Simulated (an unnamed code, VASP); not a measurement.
One calculation of RbCl3, two programs

```xyz
8
Lattice="7.9053 0.0000 0.0000 -3.9527 6.8462 0.0000 0.0000 0.0000 4.4235" Properties=species:S:1:pos:R:3 pbc="T T T"
Rb    3.9527    2.2821    3.3176
Rb    0.0000    4.5641    1.1059
Cl    4.3693    4.8371    1.1059
Cl   -0.4166    2.0091    3.3176
Cl    2.4211    5.4809    3.3176
Cl    1.5316    1.3653    1.1059
Cl   -2.0045    6.2025    3.3176
Cl    5.9571    0.6437    1.1059
```

Change from the starting cell: species swapped into the CeBr3 type (P6_3/m, No. 176).

Alike in both runs: functional PBE; k mesh 3 × 3 × 4; occupations gaussian, width 0.1 eV; no spin polarisation.

The unnamed code relaxed the structure, and its values are those at the end. VASP's run is a single point on that final structure, the one shown.

|  | VASP | unnamed code |
| --- | --- | --- |
| version | VASP 6.6.1 | unnamed code |
| potentials or method | VASP PAW PBE potentials, release 64 (Rb_sv, Cl) | scalar-relativistic, plane waves, PAW |
| plane-wave cutoff (eV) | 520 | 420 |
| valence electrons in the cell | 60 | 60 |

|  | VASP | unnamed code | unnamed code less VASP |
| --- | --- | --- | --- |
| gap on the k mesh at the Fermi level (eV) | none | none | - |
| pressure (GPa) | -0.1 | -0.1 | +0.03 |
| rms of the force components (eV/Å) | 0.005 | 0.004 | -0.0016 |

A gap of «none» marks a metal or a gap that the smearing closes.

Cost of the runs:

|  | unnamed code | VASP |
| --- | --- | --- |
| wall time | 71 s | not given |
| run on | 1 thread | 1 core |
| processor | Intel Xeon at 2.7 GHz | virtual AMD Turin |
| launch command | `dft run input.yaml --threads 1 --pin off --max-ram 2560MiB --backend cpu --events-out ev --progress --plain --runs-dir out` | `mpirun -np 1 vasp_std > vasp.out` |

Each time is that of a single run on a host shared with other jobs, which can slow it. The unnamed code's time covers its whole relaxation, of 11 steps. The unnamed code was a development build. These times show the scale of the cost.
